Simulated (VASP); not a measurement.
The system is Cd2SeO.

```
O Se Cd
1.0
     1.70429    0.98397    5.56618
    -1.70429    0.98397    5.56618
     0.00000   -1.96794    5.56618
O Se Cd
1 1 2
Direct
  0.00000 0.00000 0.00000
  0.50000 0.50000 0.50000
  0.25000 0.25000 0.25000
  0.75000 0.75000 0.75000
```

| Item | Value |
| --- | --- |
| Program | VASP 6.6.1 |
| Task | relaxation of cell and atoms |
| Functional | PBE |
| Potentials or basis | VASP PAW PBE potentials, release 64 (O, Se, Cd) |
| Cutoff | 600 eV |
| k mesh | 8 × 8 × 8 |
| Occupations | fermi-dirac, width 0.02 eV |
| Spin | no spin polarisation |

At the start: pressure 51.8 GPa; volume 14.00 Å³/atom.

How do energy, volume and symmetry change on relaxing?

Over 19 steps the energy falls by 772.2 meV/atom and the volume is 18.35 Å³/atom (+31.0 %); space group R-3m (No. 166, to 0.1 Å) before and after.

The path:
```csv
step,energy change (eV),largest force (eV/Å),pressure (GPa),volume (Å³)
1,0.0000,5.1724,51.75,56.01
2,-1.5166,0.1573,-13.60,101.23
3,-2.9709,0.7771,-2.62,76.61
4,-2.9745,0.8333,-1.95,75.95
5,-2.9750,0.8797,-1.40,75.43
6,-3.0409,0.6131,-0.39,74.10
7,-3.0778,0.0116,2.01,71.76
8,-3.0803,0.1686,1.42,72.27
9,-3.0876,0.0508,-0.51,73.85
10,-3.0884,0.0003,-0.08,73.46
11,-3.0888,0.0087,-0.03,73.41
12,-3.0889,0.0177,0.04,73.36
13,-3.0889,0.0083,0.00,73.41
14,-3.0889,0.0055,-0.01,73.43
15,-3.0889,0.0003,-0.05,73.46
16,-3.0889,0.0037,-0.04,73.44
17,-3.0889,0.0052,-0.03,73.44
18,-3.0889,0.0055,-0.03,73.43
19,-3.0889,0.0022,0.00,73.39
```

Final structure:
```cif
data_structure
_symmetry_space_group_name_H-M 'P 1'
_symmetry_Int_Tables_number 1
_cell_length_a 6.4828
_cell_length_b 6.4828
_cell_length_c 6.4828
_cell_angle_alpha 33.369
_cell_angle_beta 33.369
_cell_angle_gamma 33.369
_cell_volume 73.39
loop_
_atom_site_label
_atom_site_type_symbol
_atom_site_fract_x
_atom_site_fract_y
_atom_site_fract_z
_atom_site_occupancy
O1 O 0.00000 0.00000 0.00000 1
Se1 Se 0.50000 0.50000 0.50000 1
Cd1 Cd 0.26434 0.26434 0.26434 1
Cd2 Cd 0.73566 0.73566 0.73566 1
```

Caveat: the volume moved by over 15 % at a fixed basis, so the end points are rough.

The PBE cell relaxation behind this (4 atoms in its input) took 34 min of wall time on one MPI rank of Intel Xeon Platinum 8259CL (Skylake/Cascade Lake). Command: `mpirun -np 1 vasp_std > vasp.out`. The host was shared, so the time is rough.
